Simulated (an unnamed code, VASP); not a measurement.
**Two plane-wave programs on SiGe**

```
Si Ge
1.0
     3.88597    0.00000    0.00000
    -1.94298    3.36535    0.00000
     0.00000    0.00000    6.53942
Si Ge
2 2
Cartesian
  0.0000 2.2436 0.0069
  1.9430 1.1218 3.2766
  0.0000 2.2436 2.4388
  1.9430 1.1218 5.7086
```

Change from the starting cell: strained cell.

Alike in both runs: functional PBEsol; k mesh 9 × 9 × 6; occupations gaussian, width 0.02 eV; no spin polarisation.

The unnamed code relaxed the structure, and its values are those at the end. VASP's run is a single point on that final structure, the one shown.

```csv
,VASP,unnamed code
version,VASP 6.6.1,unnamed code
potentials or method,"VASP PAW PBE potentials, release 64 (Si, Ge_d)","scalar-relativistic, plane waves, PAW"
plane-wave cutoff (eV),500,420
valence electrons in the cell,36,36
```

The unnamed code gave:

- gap on the k mesh at the Fermi level (eV): 0.32
- least direct gap on the mesh (eV): 0.56
- pressure (GPa): -0.6

Problem. Which values does VASP return?

Solution. gap on the k mesh at the Fermi level (eV): 0.32; least direct gap on the mesh (eV): 0.57; pressure (GPa): -0.7.

VASP's potentials were made for PBE, not for PBEsol, and the unnamed code warns of the same on its side. The functional is the same, so the differences come from potentials, cutoffs and numerics. The unnamed code's warnings: stress scf threshold loose.

Run times:

- unnamed code: 2.1 s of wall time on 8 threads of an Intel Xeon 6975P-C (Granite Rapids), started by `dft run input.yaml --threads 8 --pin off --max-ram 22528MiB --backend cpu --events-out ev --progress --plain --runs-dir out`.

Each time is that of a single run on a shared host, so it is rough. The unnamed code's time covers its whole relaxation, of 4 steps. The unnamed code was a development build.
